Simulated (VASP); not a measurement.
# Au in VASP: single point with PBEsol

Aim: the single point of Au with PBEsol.

Program: VASP 6.6.1. These are calculated values, not measurements. Logs are shortened: lines on timing, memory, paths and dates and some standing lists are left out, and cuts for length are marked.

## Step 1: The cell of the first run

The cell holds a slab with vacuum, 5 atoms: a = 2.888 Å, b = 2.888 Å, c = 25.430 Å, α = 90.00°, β = 90.00°, γ = 120.00°.

## Step 2: Single point, PBEsol

INCAR reads:

```
  ALGO = Normal
  DIPOL = 0.5 0.5 0.500
  EDIFF = 1E-7
  ENCUT = 520
  GGA = PS
  IDIPOL = 3
  ISIF = 2
  ISMEAR = -1
  LASPH = T
  LCHARG = F
  LDIPOL = T
  LREAL = F
  LWAVE = F
  NBANDS = 36
  NELM = 100
  PREC = Accurate
  SIGMA = 0.1
```

KPOINTS reads:

```
k-points
0
Gamma
  14 14 1
```

POSCAR reads:

```
Au
1.0
    2.8875034118      0.0000000000      0.0000000000
   -1.4437517059      2.5006513081      0.0000000000
    0.0000000000      0.0000000000     25.4305000000
Au
5
Direct
    0.8333333333      0.1666666667      0.3149031135
    0.1666666667      0.8333333333      0.4080598127
    0.5000000000      0.5000000000      0.5000000000
    0.8333333333      0.1666666667      0.5919401874
    0.1666666667      0.8333333333      0.6850968864
```

Potentials or basis: VASP PAW PBE potentials, release 64 (Au).

Run with:

```console
> cat potpaw_PBE.64/Au/POTCAR > POTCAR
> mpirun -np 1 vasp_std > vasp.out
```

OUTCAR:

```text
EDIFF = 1E-7
   ENCUT = 520
   GGA = PS
   ISIF = 2
   ISMEAR = -1
   LASPH = T
   LREAL = F
   NELM = 100
   PREC = Accurate

 ion  position               nearest neighbor table
   1  0.833  0.167  0.315-   2 2.90   2 2.90   2 2.90
   2  0.167  0.833  0.408-   3 2.87   3 2.87   3 2.87   1 2.90   1 2.90   1 2.90
   3  0.500  0.500  0.500-   2 2.87   2 2.87   2 2.87   4 2.87   4 2.87   4 2.87
   4  0.833  0.167  0.592-   3 2.87   3 2.87   3 2.87   5 2.90   5 2.90   5 2.90
   5  0.167  0.833  0.685-   4 2.90   4 2.90   4 2.90

  LATTYP: Found a hexagonal cell.
 ALAT       =     2.8875034118
 C/A-ratio  =     8.8070891609

  Lattice vectors:

 A1 = (   2.8875034118,   0.0000000000,   0.0000000000)
 A2 = (  -1.4437517059,   2.5006513081,   0.0000000000)
 A3 = (   0.0000000000,   0.0000000000,  25.4305000000)

Analysis of symmetry for initial positions (statically):
=====================================================================
 Subroutine PRICEL returns:
 Original cell was already a primitive cell.

 Routine SETGRP: Setting up the symmetry group for a
 hexagonal supercell.

 Subroutine GETGRP returns: Found 12 space group operations
 (whereof  4 operations were pure point group operations)
 out of a pool of 24 trial point group operations.

The static configuration has the point symmetry C_2h.
 The point group associated with its full space group is D_3d.

Analysis of symmetry for dynamics (positions and initial velocities):
=====================================================================
 Subroutine PRICEL returns:
 Original cell was already a primitive cell.

 Routine SETGRP: Setting up the symmetry group for a
 hexagonal supercell.

 Subroutine GETGRP returns: Found 12 space group operations
 (whereof  4 operations were pure point group operations)
 out of a pool of 24 trial point group operations.

The dynamic configuration has the point symmetry C_2h.
 The point group associated with its full space group is D_3d.

 Subroutine INISYM returns: Found 12 space group operations
 (whereof  4 operations are pure point group operations),
 and found     1 'primitive' translations

----------------------------------------------------------------------------------------

                                     Primitive cell

  volume of cell :     183.6245

  direct lattice vectors                    reciprocal lattice vectors
     2.887503412  0.000000000  0.000000000     0.346319937  0.199947909  0.000000000
    -1.443751706  2.500651308  0.000000000     0.000000000  0.399895818  0.000000000
     0.000000000  0.000000000 25.430500000     0.000000000  0.000000000  0.039322860

  length of vectors
     2.887503412  2.887503412 25.430500000     0.399895818  0.399895818  0.039322860

  position of ions in fractional coordinates (direct lattice)
     0.833333333  0.166666667  0.314903114
     0.166666667  0.833333333  0.408059813
     0.500000000  0.500000000  0.500000000
     0.833333333  0.166666667  0.591940187
     0.166666667  0.833333333  0.685096886

  ion indices of the primitive-cell ions
   primitive index   ion index
                 1           1
                 2           2
                 3           3
                 4           4
                 5           5

----------------------------------------------------------------------------------------

 KPOINTS: k-points

Automatic generation of k-mesh.
 Grid dimensions read from file:
 generate k-points for:   14   14    1

 Generating k-lattice:

  Cartesian coordinates                     Fractional coordinates (reciprocal lattice)
     0.024737138  0.014281993  0.000000000     0.071428571  0.000000000  0.000000000
     0.000000000  0.028563987  0.000000000     0.000000000  0.071428571  0.000000000
     0.000000000  0.000000000  0.039322860     0.000000000  0.000000000  1.000000000

  Length of vectors
     0.028563987  0.028563987  0.039322860

  Shift w.r.t. Gamma in fractional coordinates (k-lattice)
     0.000000000  0.000000000  0.000000000

 Subroutine IBZKPT returns following result:
 ===========================================

 Found     24 irreducible k-points:

 Following reciprocal coordinates:
            Coordinates               Weight
  0.000000  0.000000  0.000000      1.000000
  0.071429  0.000000  0.000000      6.000000
  0.142857  0.000000  0.000000      6.000000
  0.214286  0.000000  0.000000      6.000000
  0.285714  0.000000  0.000000      6.000000
  0.357143  0.000000  0.000000      6.000000
[... 16 lines left out ...]
  0.285714  0.285714  0.000000      6.000000
  0.357143  0.285714  0.000000      6.000000
   k-points           NKPTS =     24   k-points in BZ     NKDIM =     24   number of bands    NBANDS=     36
   number of dos      NEDOS =    301   number of ions     NIONS =      5
   total plane-waves  NPLWV = 110592
   dimension x,y,z NGX =    24 NGY =   24 NGZ =  192
   dimension x,y,z NGXF=    48 NGYF=   48 NGZF=  384
   ions per type =               5
   NGX,Y,Z   is equivalent  to a cutoff of  13.82, 13.82, 12.55 a.u.
   NGXF,Y,Z  is equivalent  to a cutoff of  27.64, 27.64, 25.10 a.u.
 SYSTEM =  unknown system
   PREC   = accura    normal or accurate (medium, high low for compatibility)
   ISTART =      0    job   : 0-new  1-cont  2-samecut
   ICHARG =      2    charge: 1-file 2-atom 10-const
   ISPIN  =      1    spin polarized calculation?
   LNONCOLLINEAR =      F non collinear calculations
   LSORBIT =      F    spin-orbit coupling
   LASPH  =      T    aspherical Exc in radial PAW
   ENCUT  =  520.0 eV  38.22 Ry    6.18 a.u.   5.37  5.37 47.28*2*pi/ulx,y,z
   NELM   =    100;   NELMIN=  2; NELMDL= -5     # of ELM steps
   EDIFF  = 0.1E-06   stopping-criterion for ELM
   LREAL  =      F    real-space projection
   EDIFFG = 0.1E-05   stopping-criterion for IOM
   NSW    =      0    number of steps for IOM
   IBRION =     -1    ionic relax: 0-MD 1-quasi-New 2-CG
   NFREE  =      0    steps in history (QN), initial steepest desc. (CG)
   ISIF   =      2    stress and relaxation
   ISYM   =      2    0-nonsym 1-usesym 2-fastsym
   POTIM  = 0.5000    time-step for ionic-motion
   TEBEG  =    0.0;   TEEND  =   0.0 temperature during run
   PSTRESS=    0.0 pullay stress
   NELECT =      55.0000    total number of electrons
   NUPDOWN=      -1.0000    fix difference up-down
   EMIN   =  10.00;   EMAX   =-10.00  energy-range for DOS
   EFERMI =   0.00;   METHOD = LEGACY
   ISMEAR =    -1;   SIGMA  =   0.10  broadening in eV -4-tet -1-fermi 0-gaus
   EFERMI_NEDOS =   21; number of points for ismear=-14 and -15
   IALGO  =     38    algorithm
   IMIX   =      4    mixing-type and parameters
     AMIX     =   0.40;   BMIX     =  1.00
     AMIX_MAG =   1.60;   BMIX_MAG =  1.00
  volume/ion in A,a.u.               =      36.72       247.83
  Fermi-wavevector in a.u.,A,eV,Ry     =   1.095348  2.069908 16.324103  1.199788
  Thomas-Fermi vector in A             =   2.231670
   LORBIT       =      0    0 simple, 1 ext, 2 COOP (PROOUT), +10 PAW based schemes
   GGA     = PS    functional components
   LHFCALC =     F    Hartree Fock is set to
   AEXX    =    0.0000 exact exchange contribution
   IVDW    =     0    specifies the selected vdW correction
   LEPSILON=     F    determine dielectric tensor
   LRPA    =     F    only Hartree local field effects (RPA)
 non-spin polarized calculation
  energy-cutoff  :      520.00
  volume of cell :      183.62
 maximum number of plane-waves:      5003
 NGX is ok and might be reduce to    24

 dipolmoment           0.000000      0.000000      0.000000 electrons x Angstroem

 number of electron      55.0000011 magnetization

 dipolmoment           0.000000      0.000000     -0.000000 electrons x Angstroem

 Free energy of the ion-electron system (eV)
  ---------------------------------------------------
  ext. energy  EPLUGINS =         0.00000000
  ---------------------------------------------------
  free energy    TOTEN  =       -18.74663772 eV

  energy without entropy =      -18.68878451  energy(sigma->0) =      -18.71771112

 E-fermi :   1.3968     XC(G=0):  -6.5995

 val. band max:        1.3342261830   @ k =   0.0714   0.0714   0.0000
 cond. band min:       1.4358363651   @ k =   0.0000   0.0000   0.0000
 fundamental gap:      0.1016101821
 Fermi energy:         1.3968266701

 k-point     1 :       0.0000    0.0000    0.0000
  band No.  band energies     occupation
      1      -8.1890      2.00000
      2      -7.2967      2.00000
      3      -6.2879      2.00000
      4      -5.7454      2.00000
      5      -5.7093      2.00000
      6      -3.2898      2.00000
[... 28 lines left out ...]
     35       8.1307      0.00000
     36       8.5910      0.00000

 k-point     2 :       0.0714    0.0000    0.0000
  band No.  band energies     occupation
      1      -8.0326      2.00000
      2      -7.1441      2.00000
      3      -6.1364      2.00000
      4      -5.6083      2.00000
      5      -5.5615      2.00000
      6      -3.4116      2.00000
[... 28 lines left out ...]
     35       8.2523      0.00000
     36       8.6943      0.00000

 k-point     3 :       0.1429    0.0000    0.0000
  band No.  band energies     occupation
      1      -7.5829      2.00000
      2      -6.7147      2.00000
      3      -5.7226      2.00000
      4      -5.2398      2.00000
      5      -5.1600      2.00000
      6      -3.7276      2.00000
[... 28 lines left out ...]
     35       8.6177      0.00000
     36       9.0037      0.00000
[... 742 lines left out ...]
 k-point    23 :       0.2857    0.2857    0.0000
  band No.  band energies     occupation
      1      -4.7536      2.00000
      2      -4.7423      2.00000
      3      -4.3708      2.00000
      4      -4.3666      2.00000
      5      -4.0278      2.00000
      6      -3.9584      2.00000
[... 28 lines left out ...]
     35       7.8315      0.00000
     36       8.2525      0.00000

 k-point    24 :       0.3571    0.2857    0.0000
  band No.  band energies     occupation
      1      -4.7098      2.00000
      2      -4.6188      2.00000
      3      -4.4260      2.00000
      4      -4.1734      2.00000
      5      -4.1480      2.00000
      6      -3.9205      2.00000
[... 28 lines left out ...]
     35       7.5980      0.00000
     36       8.3618      0.00000

------------------------ aborting loop because EDIFF is reached ----------------------------------------

 vacuum level on the upper side and lower side of the slab       (xc-potential included)        -0.006        -0.006

  FORCE on cell =-STRESS in cart. coord.  units (eV):
  Direction    XX          YY          ZZ          XY          YZ          ZX
  --------------------------------------------------------------------------------------
  -------------------------------------------------------------------------------------
  Total       -2.9570681     -2.9570681     -0.1289341     -0.0000000      0.0000000     -0.0000000
  in kB      -25.8012871    -25.8012871     -1.1249877     -0.0000000      0.0000000     -0.0000000
  external PRESSURE =     -17.5758539 kB  Pullay stress =       0.0000000 kB

 VOLUME and BASIS-vectors are now :
 -----------------------------------------------------------------------------
  energy-cutoff  :      520.00
  volume of cell :      183.62
      direct lattice vectors                 reciprocal lattice vectors
     2.887503412  0.000000000  0.000000000     0.346319937  0.199947909  0.000000000
    -1.443751706  2.500651308  0.000000000     0.000000000  0.399895818  0.000000000
     0.000000000  0.000000000 25.430500000     0.000000000  0.000000000  0.039322860

 POSITION                                       TOTAL-FORCE (eV/Angst)
 -----------------------------------------------------------------------------------
      2.16563      0.41678      8.00814        -0.000000      0.000000      0.007893
     -0.72188      2.08388     10.37717        -0.000000     -0.000000     -0.002097
      0.72188      1.25033     12.71525        -0.000000      0.000000      0.000000
      2.16563      0.41678     15.05333        -0.000000      0.000000      0.002097
     -0.72188      2.08388     17.42236         0.000000     -0.000000     -0.007893
 -----------------------------------------------------------------------------------
    total drift:                               -0.000000      0.000000     -0.000000

  FREE ENERGIE OF THE ION-ELECTRON SYSTEM (eV)
  ---------------------------------------------------
  free  energy   TOTEN  =       -18.7466377188 eV

  energy  without entropy=      -18.6887845131  energy(sigma->0) =      -18.71771112

 vacuum level on the upper side and lower side of the slab         6.709         6.709
```

It took 2.9 min on 1 thread of Intel Xeon Platinum 8259CL at 2.50GHz (Skylake/Cascade Lake), shared host; peak memory 0.37 GiB.

What came out:

```
Free energy            : -18.7466 eV
Largest force          : 0.008 eV/Å
Band gap on the k mesh : zero (an odd number of electrons rules out a gap without spin polarisation)
```

Forces in eV/Å, atoms in the order of the input:
```
Au   0.000  0.000  0.008
Au   0.000  0.000 -0.002
Au   0.000  0.000  0.000
Au   0.000  0.000  0.002
Au   0.000  0.000 -0.008
```

Caveat: the PAW data sets were made with another functional, which shifts forces and pressure a little; spin-orbit coupling is left out, which moves the levels of the heavy elements.

The gap in the log of VASP goes by the Fermi energy; the results here count the filled bands.